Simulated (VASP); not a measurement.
# Ta (Pm-3m) in VASP: notebook

Runs on Ta. Level: PBE. Tasks: electric field gradients.

All numbers are computed with VASP 6.6.1; they aren't measurements. Logs are shortened: lines on timing, memory, paths and dates and some standing lists are left out, and cuts for length are marked.

## (1) The cell of the first run

Symmetry: Pm-3m, No. 221, cubic system. The conventional cell has a = 2.704 Å, b = 2.704 Å, c = 2.704 Å, α = 90.00°, β = 90.00°, γ = 90.00°. Within 3.6 Å of Ta (site symmetry m-3m) lie 6 Ta at 2.70 Å.

## (2) Electric field gradients, PBE (volume scaled by 0.96)

Contents of INCAR:

```
ALGO = Normal
EDIFF = 1E-8
ENCUT = 400
GGA = PE
GGA_COMPAT = False
ISIF = 2
ISMEAR = -1
LASPH = True
LCHARG = False
LEFG = True
LREAL = False
LWAVE = False
NBANDS = 12
NELM = 120
PREC = Accurate
SIGMA = 0.03
```

Contents of KPOINTS:

```
k-points
0
Gamma
  13 13 13
```

Contents of POSCAR:

```
Ta
1.0
    2.7044412442      0.0000000000      0.0000000000
    0.0000000000      2.7044412442      0.0000000000
    0.0000000000      0.0000000000      2.7044412442
Ta
1
Direct
    0.0000000000      0.0000000000      0.0000000000
```

Potentials or basis: VASP PAW PBE potentials, release 64 (Ta_pv).

On the command line:

```bash
> cat potpaw_PBE.64/Ta_pv/POTCAR > POTCAR
> mpirun -np 1 vasp_std > vasp.out
```

OUTCAR:

```text
EDIFF = 1E-8
   ENCUT = 400
   GGA = PE
   ISIF = 2
   ISMEAR = -1
   LASPH = True
   LREAL = False
   NELM = 120
   PREC = Accurate

 ion  position               nearest neighbor table
   1  0.000  0.000  0.000-

  LATTYP: Found a simple cubic cell.
 ALAT       =     2.7044412442

  Lattice vectors:

 A1 = (   2.7044412442,   0.0000000000,   0.0000000000)
 A2 = (   0.0000000000,   2.7044412442,   0.0000000000)
 A3 = (   0.0000000000,   0.0000000000,   2.7044412442)

Analysis of symmetry for initial positions (statically):
=====================================================================
 Subroutine PRICEL returns:
 Original cell was already a primitive cell.

 Routine SETGRP: Setting up the symmetry group for a
 simple cubic supercell.

 Subroutine GETGRP returns: Found 48 space group operations
 (whereof 48 operations were pure point group operations)
 out of a pool of 48 trial point group operations.

The static configuration has the point symmetry O_h .

Analysis of symmetry for dynamics (positions and initial velocities):
=====================================================================
 Subroutine PRICEL returns:
 Original cell was already a primitive cell.

 Routine SETGRP: Setting up the symmetry group for a
 simple cubic supercell.

 Subroutine GETGRP returns: Found 48 space group operations
 (whereof 48 operations were pure point group operations)
 out of a pool of 48 trial point group operations.

The dynamic configuration has the point symmetry O_h .

 Subroutine INISYM returns: Found 48 space group operations
 (whereof 48 operations are pure point group operations),
 and found     1 'primitive' translations

----------------------------------------------------------------------------------------

                                     Primitive cell

  volume of cell :      19.7803

  direct lattice vectors                    reciprocal lattice vectors
     2.704441244  0.000000000  0.000000000     0.369762147  0.000000000  0.000000000
     0.000000000  2.704441244  0.000000000     0.000000000  0.369762147  0.000000000
     0.000000000  0.000000000  2.704441244     0.000000000  0.000000000  0.369762147

  length of vectors
     2.704441244  2.704441244  2.704441244     0.369762147  0.369762147  0.369762147

  position of ions in fractional coordinates (direct lattice)
     0.000000000  0.000000000  0.000000000

  ion indices of the primitive-cell ions
   primitive index   ion index
                 1           1

----------------------------------------------------------------------------------------

 KPOINTS: k-points

Automatic generation of k-mesh.
 Grid dimensions read from file:
 generate k-points for:   13   13   13

 Generating k-lattice:

  Cartesian coordinates                     Fractional coordinates (reciprocal lattice)
     0.028443242  0.000000000  0.000000000     0.076923077  0.000000000  0.000000000
     0.000000000  0.028443242  0.000000000     0.000000000  0.076923077  0.000000000
     0.000000000  0.000000000  0.028443242     0.000000000  0.000000000  0.076923077

  Length of vectors
     0.028443242  0.028443242  0.028443242

  Shift w.r.t. Gamma in fractional coordinates (k-lattice)
     0.000000000  0.000000000  0.000000000

 Subroutine IBZKPT returns following result:
 ===========================================

 Found     84 irreducible k-points:

 Following reciprocal coordinates:
            Coordinates               Weight
  0.000000  0.000000  0.000000      1.000000
  0.076923  0.000000  0.000000      6.000000
  0.153846  0.000000  0.000000      6.000000
  0.230769  0.000000  0.000000      6.000000
  0.307692  0.000000  0.000000      6.000000
  0.384615  0.000000  0.000000      6.000000
[... 16 lines left out ...]
  0.307692  0.307692  0.000000     12.000000
  0.384615  0.307692  0.000000     24.000000
 [... further k-points ...]
   k-points           NKPTS =     84   k-points in BZ     NKDIM =     84   number of bands    NBANDS=     12
   number of dos      NEDOS =    301   number of ions     NIONS =      1
   total plane-waves  NPLWV =   5832
   dimension x,y,z NGX =    18 NGY =   18 NGZ =   18
   dimension x,y,z NGXF=    36 NGYF=   36 NGZF=   36
   ions per type =               1
   NGX,Y,Z   is equivalent  to a cutoff of  11.06, 11.06, 11.06 a.u.
   NGXF,Y,Z  is equivalent  to a cutoff of  22.13, 22.13, 22.13 a.u.
 SYSTEM =  unknown system
   PREC   = accura    normal or accurate (medium, high low for compatibility)
   ISTART =      0    job   : 0-new  1-cont  2-samecut
   ICHARG =      2    charge: 1-file 2-atom 10-const
   ISPIN  =      1    spin polarized calculation?
   LNONCOLLINEAR =      F non collinear calculations
   LSORBIT =      F    spin-orbit coupling
   LASPH  =      T    aspherical Exc in radial PAW
   ENCUT  =  400.0 eV  29.40 Ry    5.42 a.u.   4.41  4.41  4.41*2*pi/ulx,y,z
   NELM   =    120;   NELMIN=  2; NELMDL= -5     # of ELM steps
   EDIFF  = 0.1E-07   stopping-criterion for ELM
   LREAL  =      F    real-space projection
   EDIFFG = 0.1E-06   stopping-criterion for IOM
   NSW    =      0    number of steps for IOM
   IBRION =     -1    ionic relax: 0-MD 1-quasi-New 2-CG
   NFREE  =      0    steps in history (QN), initial steepest desc. (CG)
   ISIF   =      2    stress and relaxation
   ISYM   =      2    0-nonsym 1-usesym 2-fastsym
   POTIM  = 0.5000    time-step for ionic-motion
   TEBEG  =    0.0;   TEEND  =   0.0 temperature during run
   PSTRESS=    0.0 pullay stress
   NELECT =      11.0000    total number of electrons
   NUPDOWN=      -1.0000    fix difference up-down
   EMIN   =  10.00;   EMAX   =-10.00  energy-range for DOS
   EFERMI =   0.00;   METHOD = LEGACY
   ISMEAR =    -1;   SIGMA  =   0.03  broadening in eV -4-tet -1-fermi 0-gaus
   EFERMI_NEDOS =   21; number of points for ismear=-14 and -15
   IALGO  =     38    algorithm
   IMIX   =      4    mixing-type and parameters
     AMIX     =   0.40;   BMIX     =  1.00
     AMIX_MAG =   1.60;   BMIX_MAG =  1.00
  volume/ion in A,a.u.               =      19.78       133.48
  Fermi-wavevector in a.u.,A,eV,Ry     =   1.346258  2.544058 24.659329  1.812410
  Thomas-Fermi vector in A             =   2.474104
   LORBIT       =      0    0 simple, 1 ext, 2 COOP (PROOUT), +10 PAW based schemes
   GGA     = PE    functional components
   LHFCALC =     F    Hartree Fock is set to
   AEXX    =    0.0000 exact exchange contribution
   IVDW    =     0    specifies the selected vdW correction
   LEPSILON=     F    determine dielectric tensor
   LRPA    =     F    only Hartree local field effects (RPA)
 non-spin polarized calculation
  energy-cutoff  :      400.00
  volume of cell :       19.78
 maximum number of plane-waves:       371
 NGX is ok and might be reduce to    18
   NGX =  9   NGY =  9   NGZ =  9

 number of electron      10.9999995 magnetization

 Free energy of the ion-electron system (eV)
  ---------------------------------------------------
  ext. energy  EPLUGINS =         0.00000000
  ---------------------------------------------------
  free energy    TOTEN  =       -10.68588827 eV

  energy without entropy =      -10.68349840  energy(sigma->0) =      -10.68469333

 E-fermi :   4.7523     XC(G=0): -12.0284

 val. band max:        4.7242240031   @ k =   0.2308   0.2308   0.0769
 cond. band min:       4.7780529359   @ k =   0.3846   0.3846   0.2308
 fundamental gap:      0.0538289328
 Fermi energy:         4.7522804664

 k-point     1 :       0.0000    0.0000    0.0000
  band No.  band energies     occupation
      1     -28.5205      2.00000
      2     -28.5205      2.00000
      3     -28.5205      2.00000
      4      -2.6295      2.00000
      5       2.0292      2.00000
      6       2.0293      2.00000
      7      11.2040      0.00000
      8      11.2040      0.00000
      9      11.2040      0.00000
     10      19.2473      0.00000
     11      19.6800      0.00000
     12      19.6800      0.00000

 k-point     2 :       0.0769    0.0000    0.0000
  band No.  band energies     occupation
      1     -28.6037      2.00000
      2     -28.5136      2.00000
      3     -28.5136      2.00000
      4      -2.4426      2.00000
      5       2.0803      2.00000
      6       2.2246      2.00000
      7      10.8541      0.00000
      8      10.8542      0.00000
      9      11.2275      0.00000
     10      18.6985      0.00000
     11      19.2565      0.00000
     12      20.1176      0.00000

 k-point     3 :       0.1538    0.0000    0.0000
  band No.  band energies     occupation
      1     -28.8295      2.00000
      2     -28.4944      2.00000
      3     -28.4944      2.00000
      4      -1.9294      2.00000
      5       2.2254      2.00000
      6       2.7878      2.00000
      7      10.0244      0.00000
      8      10.0244      0.00000
      9      11.2933      0.00000
     10      16.9470      0.00000
     11      19.2535      0.00000
     12      21.1945      0.00000

 k-point     4 :       0.2308    0.0000    0.0000
  band No.  band energies     occupation
      1     -29.1363      2.00000
      2     -28.4672      2.00000
      3     -28.4672      2.00000
      4      -1.2040      2.00000
      5       2.4400      2.00000
      6       3.6083      2.00000
      7       9.0725      0.00000
      8       9.0725      0.00000
      9      11.3877      0.00000
     10      15.4024      0.00000
     11      19.2533      0.00000
     12      22.2876      0.00000

 k-point     5 :       0.3077    0.0000    0.0000
  band No.  band energies     occupation
      1     -29.4488      2.00000
      2     -28.4381      2.00000
      3     -28.4381      2.00000
      4      -0.3937      2.00000
      5       2.6823      2.00000
      6       4.4042      1.99998
      7       8.2297      0.00000
      8       8.2297      0.00000
      9      11.4901      0.00000
     10      14.5291      0.00000
     11      19.2537      0.00000
     12      20.7291      0.00000
[... 228 lines left out ...]
      1     -29.6210      2.00000
      2     -29.0020      2.00000
      3     -28.3629      2.00000
      4       1.4848      2.00000
      5       3.0303      2.00000
      6       5.1436      0.00000
      7       7.9432      0.00000
      8       8.0176      0.00000
      9       9.7080      0.00000
     10      15.3316      0.00000
     11      19.2280      0.00000
     12      19.7454      0.00000

 k-point    22 :       0.4615    0.2308    0.0000
  band No.  band energies     occupation
      1     -29.7558      2.00000
      2     -28.9850      2.00000
      3     -28.3495      2.00000
      4       2.0736      2.00000
      5       2.6129      2.00000
      6       5.0772      0.00004
      7       7.6377      0.00000
      8       8.7328      0.00000
      9       9.7791      0.00000
     10      15.1618      0.00000
     11      19.2441      0.00000
     12      20.8855      0.00000

 k-point    23 :       0.3077    0.3077    0.0000
  band No.  band energies     occupation
      1     -29.3533      2.00000
      2     -29.3179      2.00000
      3     -28.3585      2.00000
      4       1.2999      2.00000
      5       2.9751      2.00000
      6       6.4834      0.00000
      7       7.0065      0.00000
      8       8.5524      0.00000
      9       8.9356      0.00000
     10      16.0414      0.00000
     11      18.1061      0.00000
     12      19.2686      0.00000

 k-point    24 :       0.3846    0.3077    0.0000
  band No.  band energies     occupation
      1     -29.5786      2.00000
      2     -29.3017      2.00000
      3     -28.3351      2.00000
      4       1.5455      2.00000
      5       2.7683      2.00000
      6       6.7371      0.00000
      7       8.1273      0.00000
      8       8.2546      0.00000
      9       8.9232      0.00000
     10      15.3439      0.00000
     11      18.7203      0.00000
     12      19.2885      0.00000

 [... further k-points ...]
[... 5 lines left out ...]
  --------------------------------------------------------------------------------------
  -------------------------------------------------------------------------------------
  Total        0.7980557      0.7980557      0.7980557     -0.0000000     -0.0000000      0.0000000
  in kB       64.6414601     64.6414601     64.6414601     -0.0000000     -0.0000000      0.0000000
  external PRESSURE =      64.6414601 kB  Pullay stress =       0.0000000 kB

 VOLUME and BASIS-vectors are now :
 -----------------------------------------------------------------------------
  energy-cutoff  :      400.00
  volume of cell :       19.78
      direct lattice vectors                 reciprocal lattice vectors
     2.704441244  0.000000000  0.000000000     0.369762147  0.000000000  0.000000000
     0.000000000  2.704441244  0.000000000     0.000000000  0.369762147  0.000000000
     0.000000000  0.000000000  2.704441244     0.000000000  0.000000000  0.369762147

 POSITION                                       TOTAL-FORCE (eV/Angst)
 -----------------------------------------------------------------------------------
      0.00000      0.00000      0.00000         0.000000      0.000000      0.000000
 -----------------------------------------------------------------------------------
    total drift:                               -0.000000      0.000000      0.000000

  FREE ENERGIE OF THE ION-ELECTRON SYSTEM (eV)
  ---------------------------------------------------
  free  energy   TOTEN  =       -10.6858882674 eV

  energy  without entropy=      -10.6834983965  energy(sigma->0) =      -10.68469333

 Electric field gradients (V/A^2)
---------------------------------------------------------------------
 ion       V_xx      V_yy      V_zz      V_xy      V_xz      V_yz
---------------------------------------------------------------------
   1       0.000     0.000    -0.000     0.000    -0.000     0.000
---------------------------------------------------------------------

 Electric field gradients after diagonalization (V/A^2)
 (convention: |V_zz| > |V_xx| > |V_yy|)
----------------------------------------------------------------------
 ion       V_xx      V_yy      V_zz     asymmetry (V_yy - V_xx)/ V_zz
----------------------------------------------------------------------
   1       0.000     0.000    -0.000       0.013
----------------------------------------------------------------------

           NMR quadrupolar parameters

 Cq : quadrupolar parameter    Cq=e*Q*V_zz/h
 eta: asymmetry parameters     (V_yy - V_xx)/ V_zz
 Q  : nuclear electric quadrupole moment in mb (millibarn)
----------------------------------------------------------------------
 ion       Cq(MHz)       eta       Q (mb)
----------------------------------------------------------------------
   1      -0.000       0.013       1.000
----------------------------------------------------------------------
```

Wall time 8.9 s (1 thread of Intel Xeon Platinum 8375C at 2.90GHz (Ice Lake), shared host); peak memory 0.12 GiB.

What came out:

```yaml
Free_energy: -10.6859 eV
Pressure: 6.5 GPa
```

Caveat: without QUAD_EFG the Cq values of the log hold for a quadrupole moment of 1 mb, not for the nuclei; spin-orbit coupling is left out, which moves the levels of the heavy elements.

## (3) Electric field gradients, PBE (volume scaled by 0.96)

Contents of INCAR:

```
SYSTEM = Ta
  PREC = Accurate
  ENCUT = 400
  EDIFF = 1E-8
  ISMEAR = -1
  SIGMA = 0.03
  LREAL = .False.
  LASPH = .True.
  NELM = 120
  ALGO = Normal
  ISIF = 2
  LWAVE = .False.
  LCHARG = .False.
  GGA = PE
  LEFG = .True.
  NBANDS = 12
  GGA_COMPAT = .False.
```

Contents of KPOINTS:

```
regular mesh
0
Gamma
  13 13 13
  0 0 0
```

POSCAR is that of step 2.

Potentials or basis: VASP PAW PBE potentials, release 64 (Ta_pv).

On the command line:

```bash
> cat potpaw_PBE.64/Ta_pv/POTCAR > POTCAR
> mpirun -np 1 vasp_std > vasp.out
```

OUTCAR:

```text
SYSTEM = Ta
   PREC = Accurate
   ENCUT = 400
   EDIFF = 1E-8
   ISMEAR = -1
   LREAL = .False.
   LASPH = .True.
   NELM = 120
   ISIF = 2
   GGA = PE

 ion  position               nearest neighbor table
   1  0.000  0.000  0.000-

  LATTYP: Found a simple cubic cell.
 ALAT       =     2.7044412442

  Lattice vectors:

 A1 = (   2.7044412442,   0.0000000000,   0.0000000000)
 A2 = (   0.0000000000,   2.7044412442,   0.0000000000)
 A3 = (   0.0000000000,   0.0000000000,   2.7044412442)

[... 564 lines left out ...]
    total drift:                               -0.000000      0.000000      0.000000

  FREE ENERGIE OF THE ION-ELECTRON SYSTEM (eV)
  ---------------------------------------------------
  free  energy   TOTEN  =       -10.6858882674 eV

  energy  without entropy=      -10.6834983965  energy(sigma->0) =      -10.68469333

 Electric field gradients (V/A^2)
---------------------------------------------------------------------
 ion       V_xx      V_yy      V_zz      V_xy      V_xz      V_yz
---------------------------------------------------------------------
   1       0.000     0.000    -0.000     0.000    -0.000     0.000
---------------------------------------------------------------------

 Electric field gradients after diagonalization (V/A^2)
 (convention: |V_zz| > |V_xx| > |V_yy|)
----------------------------------------------------------------------
 ion       V_xx      V_yy      V_zz     asymmetry (V_yy - V_xx)/ V_zz
----------------------------------------------------------------------
   1       0.000     0.000    -0.000       0.013
----------------------------------------------------------------------

           NMR quadrupolar parameters

 Cq : quadrupolar parameter    Cq=e*Q*V_zz/h
 eta: asymmetry parameters     (V_yy - V_xx)/ V_zz
 Q  : nuclear electric quadrupole moment in mb (millibarn)
----------------------------------------------------------------------
 ion       Cq(MHz)       eta       Q (mb)
----------------------------------------------------------------------
   1      -0.000       0.013       1.000
----------------------------------------------------------------------
```

OSZICAR:

```text
N       E                     dE             d eps       ncg     rms          rms(c)
DAV:   1     0.518206576138E+02    0.51821E+02   -0.53931E+03  2024   0.709E+02
DAV:   2    -0.101640198638E+02   -0.61985E+02   -0.60078E+02  2260   0.210E+02
DAV:   3    -0.110179370843E+02   -0.85392E+00   -0.85020E+00  2420   0.245E+01
DAV:   4    -0.110204654485E+02   -0.25284E-02   -0.25282E-02  2276   0.145E+00
DAV:   5    -0.110204749169E+02   -0.94683E-05   -0.94682E-05  2408   0.841E-02    0.123E+01
DAV:   6    -0.107563719645E+02    0.26410E+00   -0.26358E-01  2420   0.486E+00    0.618E+00
DAV:   7    -0.106871473089E+02    0.69225E-01   -0.21396E-01  2384   0.415E+00    0.514E-01
DAV:   8    -0.106860797838E+02    0.10675E-02   -0.81841E-03  2184   0.827E-01    0.141E-01
DAV:   9    -0.106858973390E+02    0.18244E-03   -0.41894E-04  2400   0.205E-01    0.279E-02
DAV:  10    -0.106858889115E+02    0.84275E-05   -0.92718E-06  2236   0.301E-02    0.539E-03
DAV:  11    -0.106858883937E+02    0.51777E-06   -0.26092E-07  2348   0.511E-03    0.958E-04
DAV:  12    -0.106858882831E+02    0.11063E-06   -0.20553E-08  2220   0.131E-03    0.299E-04
DAV:  13    -0.106858882726E+02    0.10510E-07   -0.12501E-09  1172   0.359E-04    0.255E-05
DAV:  14    -0.106858882674E+02    0.51780E-08   -0.10446E-10  1060   0.117E-04
   1 F= -.10685888E+02 E0= -.10684693E+02  d E =-.238987E-02
```

stdout:

```text
POSCAR found type information on POSCAR Ta
 POSCAR found :  1 types and       1 ions
 scaLAPACK will be used
 LDA part: xc-table for (Slater+PW92), standard interpolation
 POSCAR, INCAR and KPOINTS ok, starting setup
 FFT: planning ... GRIDC
 FFT: planning ... GRID_SOFT
 FFT: planning ... GRID
 WAVECAR not read
 entering main loop
ion   1
```

Run time: 8.4 s. Hardware: 1 thread of Intel Xeon Platinum 8375C at 2.90GHz (Ice Lake), shared host; peak memory 0.12 GiB.

Results:

- Free energy: -10.6859 eV
- Pressure: 6.5 GPa

Caveat: without QUAD_EFG the Cq values of the log hold for a quadrupole moment of 1 mb, not for the nuclei; spin-orbit coupling is left out, which moves the levels of the heavy elements.

(Continued in part 2 of 2.)
